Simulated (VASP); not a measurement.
# WS2 in VASP: notebook

WS2 is run at these levels: r2SCAN, HSE06; tasks: single point.

All numbers are computed with VASP 6.6.1; they aren't measurements. Logs are shortened: lines on timing, memory, paths and dates and some standing lists are left out, and cuts for length are marked.

### Step 1. The cell of the first run

The cell holds a slab with vacuum, 3 atoms: a = 3.085 Å, b = 3.085 Å, c = 30.833 Å, α = 90.00°, β = 90.00°, γ = 120.00°.

### Step 2. Single point, r2SCAN (strain -3.0%)

POSCAR

```
WS2
1.0
    3.0849016993      0.0000000000      0.0000000000
   -1.5424508496      2.6716032398      0.0000000000
    0.0000000000      0.0000000000     30.8325707176
W S
1 2
Direct
    0.3333333333      0.6666666667      0.2918991116
    0.6666666667      0.3333333333      0.3435625034
    0.6666666667      0.3333333333      0.2402357198
```

INCAR.step1

```
PREC     = Accurate       # precision mode
ENCUT    = 520            # plane-wave cutoff, eV
ISMEAR   = 0              # smearing method
SIGMA    = 0.01           # smearing width, eV
LREAL    = False          # projectors in reciprocal space
LASPH    = True           # aspherical terms in the spheres
NELM     = 60             # most SCF steps
LDIPOL   = True         
IDIPOL   = 3            
DIPOL    = 0.5 0.5 0.292
NBANDS   = 20             # bands
GGA      = PE             # functional
ALGO     = Normal         # electronic algorithm
EDIFF    = 1E-4           # SCF threshold, eV
LWAVE    = True           # write WAVECAR
LCHARG   = False          # write CHGCAR
```

INCAR.step2

```
PREC     = Accurate       # precision mode
ENCUT    = 520            # plane-wave cutoff, eV
EDIFF    = 1E-6           # SCF threshold, eV
ISMEAR   = 0              # smearing method
SIGMA    = 0.01           # smearing width, eV
LREAL    = False          # projectors in reciprocal space
LASPH    = True           # aspherical terms in the spheres
NELM     = 60             # most SCF steps
ALGO     = Normal         # electronic algorithm
ISIF     = 2              # what is computed and relaxed
LWAVE    = False          # write WAVECAR
LCHARG   = False          # write CHGCAR
LDIPOL   = True         
IDIPOL   = 3            
DIPOL    = 0.5 0.5 0.292
METAGGA  = R2SCAN         # meta-GGA
LMIXTAU  = True         
NBANDS   = 20             # bands
ISTART   = 1
```

KPOINTS

```
regular mesh
0
Gamma
  12 12 1
```

Potentials or basis: VASP PAW PBE potentials, release 64 (W_sv, S).

On the command line:

```console
cat potpaw_PBE.64/W_sv/POTCAR potpaw_PBE.64/S/POTCAR > POTCAR
cp INCAR.step1 INCAR
mpirun -np 1 vasp_std > vasp.out
cp INCAR.step2 INCAR
mpirun -np 1 vasp_std > vasp.out
```

OUTCAR:

```text
PREC = Accurate
   ENCUT = 520
   EDIFF = 1E-6
   ISMEAR = 0
   LREAL = False
   LASPH = True
   NELM = 60
   ISIF = 2
   METAGGA = R2SCAN
   ISTART = 1

 ion  position               nearest neighbor table
   1  0.333  0.667  0.292-   2 2.39   3 2.39   2 2.39   3 2.39   2 2.39   3 2.39
   2  0.667  0.333  0.344-   1 2.39   1 2.39   1 2.39
   3  0.667  0.333  0.240-   1 2.39   1 2.39   1 2.39

  LATTYP: Found a hexagonal cell.
 ALAT       =     3.0849016993
 C/A-ratio  =     9.9946687846

  Lattice vectors:

 A1 = (   3.0849016993,   0.0000000000,   0.0000000000)
 A2 = (  -1.5424508496,   2.6716032398,   0.0000000000)
 A3 = (   0.0000000000,   0.0000000000,  30.8325707176)

Analysis of symmetry for initial positions (statically):
=====================================================================
 Subroutine PRICEL returns:
 Original cell was already a primitive cell.

 Routine SETGRP: Setting up the symmetry group for a
 hexagonal supercell.

 Subroutine GETGRP returns: Found 12 space group operations
 (whereof  6 operations were pure point group operations)
 out of a pool of 24 trial point group operations.

The static configuration has the point symmetry C_3v.
 The point group associated with its full space group is D_3h.

Analysis of symmetry for dynamics (positions and initial velocities):
=====================================================================
 Subroutine PRICEL returns:
 Original cell was already a primitive cell.

 Routine SETGRP: Setting up the symmetry group for a
 hexagonal supercell.

 Subroutine GETGRP returns: Found 12 space group operations
 (whereof  6 operations were pure point group operations)
 out of a pool of 24 trial point group operations.

The dynamic configuration has the point symmetry C_3v.
 The point group associated with its full space group is D_3h.

 Subroutine INISYM returns: Found 12 space group operations
 (whereof  6 operations are pure point group operations),
 and found     1 'primitive' translations

----------------------------------------------------------------------------------------

                                     Primitive cell

  volume of cell :     254.1107

  direct lattice vectors                    reciprocal lattice vectors
     3.084901699  0.000000000  0.000000000     0.324159438  0.187153539  0.000000000
    -1.542450850  2.671603240  0.000000000     0.000000000  0.374307077  0.000000000
     0.000000000  0.000000000 30.832570718     0.000000000  0.000000000  0.032433235

  length of vectors
     3.084901699  3.084901699 30.832570718     0.374307077  0.374307077  0.032433235

  position of ions in fractional coordinates (direct lattice)
     0.333333333  0.666666667  0.291899112
     0.666666667  0.333333333  0.343562503
     0.666666667  0.333333333  0.240235720

  ion indices of the primitive-cell ions
   primitive index   ion index
                 1           1
                 2           2
                 3           3

----------------------------------------------------------------------------------------

 KPOINTS: regular mesh

Automatic generation of k-mesh.
 Grid dimensions read from file:
 generate k-points for:   12   12    1

 Generating k-lattice:

  Cartesian coordinates                     Fractional coordinates (reciprocal lattice)
     0.027013286  0.015596128  0.000000000     0.083333333  0.000000000  0.000000000
     0.000000000  0.031192256  0.000000000     0.000000000  0.083333333  0.000000000
     0.000000000  0.000000000  0.032433235     0.000000000  0.000000000  1.000000000

  Length of vectors
     0.031192256  0.031192256  0.032433235

  Shift w.r.t. Gamma in fractional coordinates (k-lattice)
     0.000000000  0.000000000  0.000000000

 Subroutine IBZKPT returns following result:
 ===========================================

 Found     19 irreducible k-points:

 Following reciprocal coordinates:
            Coordinates               Weight
  0.000000  0.000000  0.000000      1.000000
  0.083333  0.000000  0.000000      6.000000
  0.166667  0.000000  0.000000      6.000000
  0.250000 -0.000000  0.000000      6.000000
  0.333333  0.000000  0.000000      6.000000
  0.416667 -0.000000  0.000000      6.000000
[... 11 lines left out ...]
  0.333333  0.250000  0.000000     12.000000
  0.333333  0.333333  0.000000      2.000000
   k-points           NKPTS =     19   k-points in BZ     NKDIM =     19   number of bands    NBANDS=     20
   number of dos      NEDOS =    301   number of ions     NIONS =      3
   total plane-waves  NPLWV = 138240
   dimension x,y,z NGX =    24 NGY =   24 NGZ =  240
   dimension x,y,z NGXF=    48 NGYF=   48 NGZF=  480
   ions per type =               1   2
   NGX,Y,Z   is equivalent  to a cutoff of  12.93, 12.93, 12.94 a.u.
   NGXF,Y,Z  is equivalent  to a cutoff of  25.87, 25.87, 25.88 a.u.
 SYSTEM =  unknown system
   PREC   = accura    normal or accurate (medium, high low for compatibility)
   ISTART =      1    job   : 0-new  1-cont  2-samecut
   ICHARG =      0    charge: 1-file 2-atom 10-const
   ISPIN  =      1    spin polarized calculation?
   LNONCOLLINEAR =      F non collinear calculations
   LSORBIT =      F    spin-orbit coupling
   LASPH  =      T    aspherical Exc in radial PAW
   ENCUT  =  520.0 eV  38.22 Ry    6.18 a.u.   5.74  5.74 57.33*2*pi/ulx,y,z
   NELM   =     60;   NELMIN=  2; NELMDL=  0     # of ELM steps
   EDIFF  = 0.1E-05   stopping-criterion for ELM
   LREAL  =      F    real-space projection
   EDIFFG = 0.1E-04   stopping-criterion for IOM
   NSW    =      0    number of steps for IOM
   IBRION =     -1    ionic relax: 0-MD 1-quasi-New 2-CG
   NFREE  =      0    steps in history (QN), initial steepest desc. (CG)
   ISIF   =      2    stress and relaxation
   ISYM   =      2    0-nonsym 1-usesym 2-fastsym
   POTIM  = 0.5000    time-step for ionic-motion
   TEBEG  =    0.0;   TEEND  =   0.0 temperature during run
   PSTRESS=    0.0 pullay stress
   NELECT =      26.0000    total number of electrons
   NUPDOWN=      -1.0000    fix difference up-down
   EMIN   =  10.00;   EMAX   =-10.00  energy-range for DOS
   EFERMI =   0.00;   METHOD = LEGACY
   ISMEAR =     0;   SIGMA  =   0.01  broadening in eV -4-tet -1-fermi 0-gaus
   EFERMI_NEDOS =   21; number of points for ismear=-14 and -15
   IALGO  =     38    algorithm
   IMIX   =      4    mixing-type and parameters
     AMIX     =   0.40;   BMIX     =  1.00
     AMIX_MAG =   1.60;   BMIX_MAG =  1.00
  volume/ion in A,a.u.               =      84.70       571.61
  Fermi-wavevector in a.u.,A,eV,Ry     =   0.765699  1.446962  7.977034  0.586295
  Thomas-Fermi vector in A             =   1.865877
   LORBIT       =      0    0 simple, 1 ext, 2 COOP (PROOUT), +10 PAW based schemes
   METAGGA = R2SCAN    functional components
   LHFCALC =     F    Hartree Fock is set to
   AEXX    =    0.0000 exact exchange contribution
   IVDW    =     0    specifies the selected vdW correction
   LEPSILON=     F    determine dielectric tensor
   LRPA    =     F    only Hartree local field effects (RPA)
 non-spin polarized calculation
 Gauss-broadening in eV      SIGMA  =   0.01
  energy-cutoff  :      520.00
  volume of cell :      254.11
 maximum number of plane-waves:      6892
 NGX is ok and might be reduce to    24
   NGX = 11   NGY = 11   NGZ =115

 dipolmoment           0.000000      0.000000      0.000000 electrons x Angstroem

 number of electron      26.0000003 magnetization

 dipolmoment           0.000000      0.000000     -0.000000 electrons x Angstroem

 Free energy of the ion-electron system (eV)
  ---------------------------------------------------
  ext. energy  EPLUGINS =         0.00000000
  ---------------------------------------------------
  free energy    TOTEN  =       -69.93313033 eV

  energy without entropy =      -69.93313033  energy(sigma->0) =      -69.93313033

 E-fermi :  -2.9509     XC(G=0):  -2.6229

 val. band max:       -3.1697990095   @ k =   0.3333   0.3333   0.0000
 cond. band min:      -1.1087422097   @ k =   0.1667   0.1667   0.0000
 fundamental gap:      2.0610567998
 Fermi energy:        -2.9508742393

 k-point     1 :       0.0000    0.0000    0.0000
  band No.  band energies     occupation
      1     -79.0067      2.00000
      2     -42.6752      2.00000
      3     -42.3976      2.00000
      4     -42.3976      2.00000
      5     -18.9681      2.00000
      6     -17.2649      2.00000
[... 12 lines left out ...]
     19       2.5771      0.00000
     20       2.7546      0.00000

 k-point     2 :       0.0833    0.0000    0.0000
  band No.  band energies     occupation
      1     -79.0047      2.00000
      2     -42.6689      2.00000
      3     -42.4314      2.00000
      4     -42.4054      2.00000
      5     -18.8342      2.00000
      6     -17.2122      2.00000
[... 12 lines left out ...]
     19       2.7255      0.00000
     20       2.9209      0.00000

 k-point     3 :       0.1667    0.0000    0.0000
  band No.  band energies     occupation
      1     -78.9993      2.00000
      2     -42.6517      2.00000
      3     -42.5227      2.00000
      4     -42.4264      2.00000
      5     -18.4522      2.00000
      6     -17.0620      2.00000
[... 12 lines left out ...]
     19       3.1631      0.00000
     20       3.3640      0.00000

 k-point     4 :       0.2500   -0.0000    0.0000
  band No.  band energies     occupation
      1     -78.9919      2.00000
      2     -42.6454      2.00000
      3     -42.6282      2.00000
      4     -42.4550      2.00000
      5     -17.8810      2.00000
      6     -16.8400      2.00000
[... 314 lines left out ...]
 k-point    18 :       0.3333    0.2500    0.0000
  band No.  band energies     occupation
      1     -78.9743      2.00000
      2     -42.7997      2.00000
      3     -42.6550      2.00000
      4     -42.5722      2.00000
      5     -16.1517      2.00000
      6     -16.1456      2.00000
[... 12 lines left out ...]
     19       5.2125      0.00000
     20       6.6732      0.00000

 k-point    19 :       0.3333    0.3333    0.0000
  band No.  band energies     occupation
      1     -78.9733      2.00000
      2     -42.7589      2.00000
      3     -42.7163      2.00000
      4     -42.5690      2.00000
      5     -16.0962      2.00000
      6     -16.0284      2.00000
[... 12 lines left out ...]
     19       4.6351      0.00000
     20       6.8432      0.00000

------------------------ aborting loop because EDIFF is reached ----------------------------------------

 vacuum level on the upper side and lower side of the slab       (xc-potential included)        -0.010        -0.011

  FORCE on cell =-STRESS in cart. coord.  units (eV):
  Direction    XX          YY          ZZ          XY          YZ          ZX
  --------------------------------------------------------------------------------------
  -------------------------------------------------------------------------------------
  Total        3.4620551      3.4620551      0.0686974      0.0000000      0.0000000      0.0000000
  in kB       21.8283811     21.8283811      0.4331398      0.0000000      0.0000000      0.0000000
  external PRESSURE =      14.6966340 kB  Pullay stress =       0.0000000 kB

 VOLUME and BASIS-vectors are now :
 -----------------------------------------------------------------------------
  energy-cutoff  :      520.00
  volume of cell :      254.11
      direct lattice vectors                 reciprocal lattice vectors
     3.084901699  0.000000000  0.000000000     0.324159438  0.187153539  0.000000000
    -1.542450850  2.671603240  0.000000000     0.000000000  0.374307077  0.000000000
     0.000000000  0.000000000 30.832570718     0.000000000  0.000000000  0.032433235

 POSITION                                       TOTAL-FORCE (eV/Angst)
 -----------------------------------------------------------------------------------
     -0.00000      1.78107      9.00000        -0.000000      0.000000     -0.000000
      1.54245      0.89053     10.59292         0.000000     -0.000000      0.031058
      1.54245      0.89053      7.40708         0.000000     -0.000000     -0.031058
 -----------------------------------------------------------------------------------
    total drift:                               -0.000001     -0.000001     -0.000065

  FREE ENERGIE OF THE ION-ELECTRON SYSTEM (eV)
  ---------------------------------------------------
  free  energy   TOTEN  =       -69.9331303285 eV

  energy  without entropy=      -69.9331303285  energy(sigma->0) =      -69.93313033

 vacuum level on the upper side and lower side of the slab         2.596         2.595
```

Run time: 18 min. Hardware: 1 thread of AMD EPYC 7R13, shared host; peak memory 0.44 GiB.

Results:

```yaml
Free_energy: -69.9331 eV
Largest_force: 0.031 eV/Å
Band_gap_on_the_k_mesh: 2.06 eV (least direct gap 2.41 eV)
```

Forces in eV/Å, atoms in the order of the input:
```
W    0.000  0.000  0.000
S    0.000  0.000  0.031
S    0.000  0.000 -0.031
```

Caveat: the cell differs from its parent crystal (strain -3.0%); the PAW data sets were made with another functional, which shifts forces and pressure a little; spin-orbit coupling is left out, which moves the levels of the heavy elements.

### Step 3. Single point, r2SCAN (strain -2.0%)

POSCAR

```
WS2
1.0
    3.1167048096      0.0000000000      0.0000000000
   -1.5583524048      2.6991455412      0.0000000000
    0.0000000000      0.0000000000     30.8325707176
W S
1 2
Direct
    0.3333333333      0.6666666667      0.2918991116
    0.6666666667      0.3333333333      0.3431909573
    0.6666666667      0.3333333333      0.2406072659
```

INCAR.step1

```
SYSTEM = WS2
ALGO = Normal
DIPOL = 0.5 0.5 0.292
EDIFF = 1E-4
ENCUT = 520
GGA = PE
IDIPOL = 3
ISMEAR = 0
LASPH = .TRUE.
LCHARG = .FALSE.
LDIPOL = .TRUE.
LREAL = .FALSE.
LWAVE = .TRUE.
NBANDS = 20
NELM = 100
PREC = Accurate
SIGMA = 0.01
```

INCAR.step2

```
SYSTEM = WS2
ALGO = Normal
DIPOL = 0.5 0.5 0.292
EDIFF = 1E-6
ENCUT = 520
IDIPOL = 3
ISIF = 2
ISMEAR = 0
ISTART = 1
LASPH = .TRUE.
LCHARG = .FALSE.
LDIPOL = .TRUE.
LMIXTAU = .TRUE.
LREAL = .FALSE.
LWAVE = .FALSE.
METAGGA = R2SCAN
NBANDS = 20
NELM = 100
PREC = Accurate
SIGMA = 0.01
```

KPOINTS

```
k-points
0
G
  12 12 1
  0 0 0
```

Potentials or basis: VASP PAW PBE potentials, release 64 (W_sv, S).

On the command line:

```console
cat potpaw_PBE.64/W_sv/POTCAR potpaw_PBE.64/S/POTCAR > POTCAR
cp INCAR.step1 INCAR
mpirun -np 1 vasp_std > vasp.out
cp INCAR.step2 INCAR
mpirun -np 1 vasp_std > vasp.out
```

Run time: 19 min. Hardware: 1 thread of AMD EPYC 7R13, shared host; peak memory 0.44 GiB.

The run converged. Its results:

```yaml
Free_energy: -69.9919 eV
Largest_force: 0.028 eV/Å
Band_gap_on_the_k_mesh: 2.12 eV (least direct gap 2.24 eV)
```

Forces on the atoms (eV/Å):
```
W    0.000  0.000  0.000
S    0.000  0.000  0.028
S    0.000  0.000 -0.028
```

Levels at points of the mesh, in eV from the valence-band top:
```csv
k point,band 10,band 11,band 12,band 13,band 14,band 15,band 16,band 17
"(0.00, 0.00, 0.00)",-2.48,-1.59,-1.59,-0.27,3.25,3.25,3.33,3.33
"(0.50, 0.00, 0.00)",-3.58,-2.47,-1.24,-1.05,3.32,3.67,4.45,5.10
```

Caveat: the cell differs from its parent crystal (strain -2.0%); the PAW data sets were made with another functional, which shifts forces and pressure a little; spin-orbit coupling is left out, which moves the levels of the heavy elements.

[end of part 1 of 2]
